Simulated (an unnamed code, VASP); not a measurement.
**One calculation of CaMg2O3, two programs**

File INCAR:

```
SYSTEM = CaMg2O3
ALGO = Normal
EDIFF = 1E-6
EDIFFG = -0.01
ENCUT = 600
GGA = PE
IBRION = 2
ISIF = 3
ISMEAR = 0
LASPH = .TRUE.
LCHARG = .FALSE.
LREAL = .FALSE.
LWAVE = .FALSE.
NELM = 60
NSW = 100
PREC = Accurate
SIGMA = 0.1
```

File KPOINTS:

```
k-points
0
G
  12 12 4
  0 0 0
```

The input POSCAR:

```
CaMg2O3
1.0
    4.4363496393      0.0000000000      0.0000000000
   -2.2181748197      3.8419914877      0.0000000000
    0.0000000000      0.0000000000      9.6442593855
Ca Mg O
1 2 3
Direct
    0.0000000000      0.0000000000      0.5000000000
    0.0000000000      0.0000000000      0.8373781675
    0.0000000000      0.0000000000      0.1626218325
    0.5000000000      0.0000000000      0.5000000000
    0.0000000000      0.5000000000      0.5000000000
    0.5000000000      0.5000000000      0.5000000000
```

Input for the unnamed code:

```yaml
crystal:
  lattice:
    - [4.4363496393, 0.0, 0.0]
    - [-2.2181748197, 3.8419914877, 0.0]
    - [0.0, 0.0, 9.6442593855]
  atoms:
    - { symbol: Ca, position: [0.0, 0.0, 0.5] }
    - { symbol: Mg, position: [0.0, 0.0, 0.8373781675] }
    - { symbol: Mg, position: [0.0, 0.0, 0.1626218325] }
    - { symbol: O, position: [0.5, 0.0, 0.5] }
    - { symbol: O, position: [0.0, 0.5, 0.5] }
    - { symbol: O, position: [0.5, 0.5, 0.5] }
basis:
  ecutwfc: 420
kpoints:
  mp_grid: { grid: [12, 12, 4] }
hamiltonian:
  xc: pbe
scf:
  occupations: { method: gaussian, width: 0.1 }
output:
  forces: true
  stress: true
  eigenvalues: true
relax:
  adjacent_minimum: "off"
  f_tol: 0.01
  max_steps: 80
  cell: { stress_tol: 0.05 }
```

Alike in both runs: task relaxation of cell and atoms; functional PBE; k mesh 12 × 12 × 4; occupations gaussian, width 0.1 eV; no spin polarisation.

|  | VASP | unnamed code |
| --- | --- | --- |
| version | VASP 6.6.1 | unnamed code |
| potentials or method | VASP PAW PBE potentials, release 64 (Ca_sv, Mg, O) | scalar-relativistic, plane waves, PAW |
| plane-wave cutoff (eV) | 600 | 420 |
| valence electrons in the cell | 32 | 48 |

```csv
,VASP,unnamed code,unnamed code less VASP
"gap on the k mesh at the Fermi level, each at its own relaxed structure (eV)",none,none,-
relaxed volume (Å³/atom),28.19,28.13,-0.059
relaxed length of the cell vector where the two differ most in proportion (Å),4.451,4.443,-0.0083
```

A gap of «none» marks a metal or a gap that the smearing closes. VASP's potentials hold 32 valence electrons a cell and the unnamed code's 48, so a difference there can come from the potentials and not from the codes.

Time and hardware:

|  | unnamed code | VASP |
| --- | --- | --- |
| wall time | 243 s | not given |
| run on | 1 thread | 1 core |
| processor | Arm Neoverse N1 | Intel Xeon Platinum 8175M (Skylake/Cascade Lake) |
| launch command | `dft run input.yaml --threads 1 --pin off --max-ram 2560MiB --backend cpu --events-out ev --progress --plain --runs-dir out` | `mpirun -np 1 vasp_std > vasp.out` |

Each run was timed once on a shared host, so it is rough. The unnamed code's time covers its whole relaxation, of 7 steps. The unnamed code was a development build.
